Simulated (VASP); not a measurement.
A run of VASP 6.6.1 is set up as follows.

Contents of INCAR:

```
PREC = Accurate ; ENCUT = 500
EDIFF = 1E-6 ; ISMEAR = 0
SIGMA = 0.05 ; LREAL = F
LASPH = T ; NELM = 200
ALGO = Normal ; ISIF = 2
LWAVE = F ; LCHARG = F
GGA = PE ; NBANDS = 15
GGA_COMPAT = F ; LMAXMIX = 6
```

KPOINTS

```
regular mesh
0
Gamma
  6 6 6
```

POSCAR

```
AcAs
1.0
    0.0000000000      3.4599803912      3.4599803912
    3.4599803912      0.0000000000      3.4599803912
    3.4599803912      3.4599803912      0.0000000000
Ac As
1 1
Direct
    0.0000000000      0.0000000000      0.0000000000
    0.2500000000      0.2500000000      0.2500000000
```

Potentials or basis: VASP PAW PBE potentials, release 64 (Ac, As).

Run with:

```sh
$ cat potpaw_PBE.64/Ac/POTCAR potpaw_PBE.64/As/POTCAR > POTCAR
$ mpirun -np 1 vasp_std > vasp.out
```

(1) Predict the band gap on the k mesh.

(2) Predict the pressure.

Answers

(1) 1.13 eV (least direct gap 1.46 eV).

(2) 2.4 GPa.

Caveat: spin-orbit coupling is left out, which moves the levels of the heavy elements.

Cost: the PBE single point behind this (2 atoms in its input) took 34 s on one MPI rank of AMD EPYC 7R43 (Zen 3). The host was shared, so the time is rough.
